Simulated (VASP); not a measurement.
Runs of VASP 6.6.1 on Sb. The structure is that of space group Fm-3m (No. 225), or close to it. The cells are those of the table. 

```csv
cell,gap on the mesh (eV),pressure (GPa)
"a = 3.211, b = 3.211, c = 3.162 Å, angles 60.5, 60.5, 59.0°, 1 atom",none,11.7
"a = 3.276, b = 3.276, c = 3.292 Å, angles 59.8, 59.8, 60.3°, 1 atom",none,(a)
"a = 3.227, b = 3.227, c = 3.260 Å, angles 59.7, 59.7, 60.7°, 1 atom",none,7.2
"a = 3.244, b = 3.244, c = 3.260 Å, angles 59.8, 59.8, 60.3°, 1 atom",none,6.1
```

Alike in all rows: task electric field gradients; level PBEsol; potentials or basis VASP PAW PBE potentials, release 64 (Sb); no spin polarisation; k mesh 12 × 12 × 12; cutoff (eV) 400; smearing fermi-dirac 0.05 eV.

Problem. Estimate the missing entries.

Solution. (a) 3.6.

Caveats: the cell stands under pressure; the PAW data sets were made with another functional, which shifts forces and pressure a little; spin-orbit coupling is left out, which moves the levels of the heavy elements; an odd number of electrons without spin polarisation forces a metal; a magnetic or distorted state may lie lower.

A k mesh can miss the band edges, and the runs leave out spin-orbit coupling on Sb.

A gap of «none» marks levels without a gap at the run's occupations.

Cost: 4 timed runs behind this needed 12 to 16 s of wall time each, on one MPI rank of Intel Xeon 8481C. Launch command: `mpirun -np 1 vasp_std > vasp.out`. The hosts were shared with other jobs, which can slow a run.
